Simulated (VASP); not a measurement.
Input of a VASP 6.6.1 run:

Contents of INCAR:

```
  PREC = Accurate
  ENCUT = 600
  EDIFF = 1E-6
  ISMEAR = 0
  SIGMA = 0.02
  LREAL = False
  LASPH = True
  NELM = 120
  ALGO = Normal
  ISIF = 2
  LWAVE = False
  LCHARG = True
  GGA = PS
  LELF = True
  LVHAR = True
  NBANDS = 16
  GGA_COMPAT = False
```

File KPOINTS:

```
regular mesh
0
Gamma
  6 4 6
```

Contents of POSCAR:

```
MgS
1.0
    3.9962471766      0.0000000000      0.0000000000
    0.0000000000      5.6515469706      0.0000000000
    0.0000000000      0.0000000000      3.9962471766
Mg S
2 2
Direct
    0.0000000000      0.0000000000      0.0000000000
    0.5000000000      0.5000000000      0.5000000000
    0.5000000000      0.2500000000      0.0000000000
    0.0000000000      0.7500000000      0.5000000000
```

Potentials or basis: VASP PAW PBE potentials, release 64 (Mg, S).

The run is started by

```bash
$ cat potpaw_PBE.64/Mg/POTCAR potpaw_PBE.64/S/POTCAR > POTCAR
$ mpirun -np 1 vasp_std > vasp.out
```

(1) Estimate the band gap on the k mesh.

(2) Predict the pressure.

## Answers

(1) 3.32 eV.

(2) -0.1 GPa.

Caveat: the PAW data sets were made with another functional, which shifts forces and pressure a little.

Time and hardware: the PBEsol single point behind this (4 atoms in its input) took 34 s of wall time on one MPI rank of Intel Xeon (Emerald Rapids). The host was shared, so the time is rough.
